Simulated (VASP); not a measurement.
# NCH5: single point with revPBE+D3(BJ)

The system is NCH5, in a box.

```
CELL_PARAMETERS angstrom
13.10615 0.00000 0.00000
0.00000 13.60615 0.00000
0.00000 0.00000 14.10615
ATOMIC_POSITIONS crystal
N 0.52341 0.48922 0.55991
C 0.49341 0.49931 0.46024
H 0.57832 0.53959 0.57642
H 0.46290 0.50428 0.60308
H 0.43417 0.44479 0.44381
H 0.46399 0.57245 0.43964
H 0.55931 0.48273 0.41485
```

```
Program                : VASP 6.6.1
Task                   : single point
Functional             : revPBE
Dispersion             : D3(BJ)
Potentials or basis    : VASP PAW PBE potentials, release 64 (N, C, H)
Cutoff                 : 520 eV
k mesh                 : 1 × 1 × 1
Occupations            : gaussian, width 0.005 eV
Spin                   : no spin polarisation
Dipole correction      : no
Further INCAR settings : ALGO = Normal; EDIFF = 1e-06; NBANDS = 16; NELMDL = -8
```

| Quantity | Value |
| --- | --- |
| Largest force | 0.204 eV/Å |
| Gap between the frontier levels | 4.68 eV |
| Dispersion energy per atom | -0.029 eV |

Forces in eV/Å, atoms in the order of the input:
```
N    0.055 -0.022  0.195
C   -0.043  0.002 -0.171
H    0.015  0.007  0.010
H   -0.010  0.000  0.018
H   -0.028 -0.026 -0.010
H   -0.019  0.047 -0.018
H    0.031 -0.007 -0.025
```

Levels at points of the mesh, in eV from the valence-band top:
| k point | band 4 | band 5 | band 6 | band 7 | band 8 | band 9 | band 10 | band 11 |
| --- | --- | --- | --- | --- | --- | --- | --- | --- |
| (0.00, 0.00, 0.00) | -5.27 | -4.27 | -3.36 | 0.00 | 4.68 | 5.33 | 5.64 | 5.64 |

Run time: 4.3 min on 1 thread of Intel(R) Xeon(R) Processor (Emerald Rapids) (shared host), peak memory 1.6 GiB.

Caveat: the PAW data sets were made with another functional, which shifts forces and pressure a little.
